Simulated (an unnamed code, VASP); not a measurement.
**One calculation of BeH2, two programs**

```
Be H
1.0
     4.51353    0.00000    0.00000
     0.00000    6.33811    0.00000
     0.00000    0.00000    7.01006
Be H
6 12
Cartesian
  3.3851 1.8100 0.7018
  1.1284 4.5281 6.3083
  1.1284 1.8100 6.3083
  3.3851 4.5281 0.7018
  1.1284 0.0000 4.3430
  3.3851 0.0000 2.6671
  0.0000 1.3157 0.0000
  2.2568 1.3157 0.0000
  3.3851 3.1691 1.0875
  3.3851 1.2548 2.0076
  1.1284 3.1691 5.9226
  2.2568 5.0224 0.0000
  0.0000 5.0224 0.0000
  1.1284 5.0833 5.0025
  1.1284 1.2548 5.0025
  3.3851 5.0833 2.0076
  2.2568 0.0000 3.5050
  0.0000 0.0000 3.5050
```

Alike in both runs: functional PBE; k mesh 6 × 4 × 4; occupations gaussian, width 0.02 eV; no spin polarisation.

The unnamed code relaxed the structure, and its values are those at the end. VASP's run is a single point on that final structure, the one shown.

|  | VASP | unnamed code |
| --- | --- | --- |
| version | VASP 6.6.1 | unnamed code |
| potentials or method | VASP PAW PBE potentials, release 64 (Be, H), cutoff 520 eV | scalar-relativistic, plane waves, PAW |
| valence electrons in the cell | 24 | 24 |

|  | VASP | unnamed code | unnamed code less VASP |
| --- | --- | --- | --- |
| gap on the k mesh at the Fermi level (eV) | 5.81 | 5.81 | +0.006 |
| least direct gap on the mesh (eV) | 5.88 | 5.89 | +0.005 |
| pressure (GPa) | 0.0 | 0.0 | +0.04 |

With one functional, cell and mesh, what is left measures potentials, basis and numerics. The unnamed code's warnings: xc potential rough in thin density.

Time and hardware:

- unnamed code: 32 s of wall time on 1 thread of an Intel Xeon Platinum 8488C (Sapphire Rapids), started by `dft run input.yaml --threads 1 --pin off --max-ram 2560MiB --backend cpu --events-out ev --progress --plain --runs-dir out`.

Each time is that of a single run on a host shared with other jobs, which can slow it. The unnamed code's time covers its whole relaxation, of 3 steps. The unnamed code was a development build.
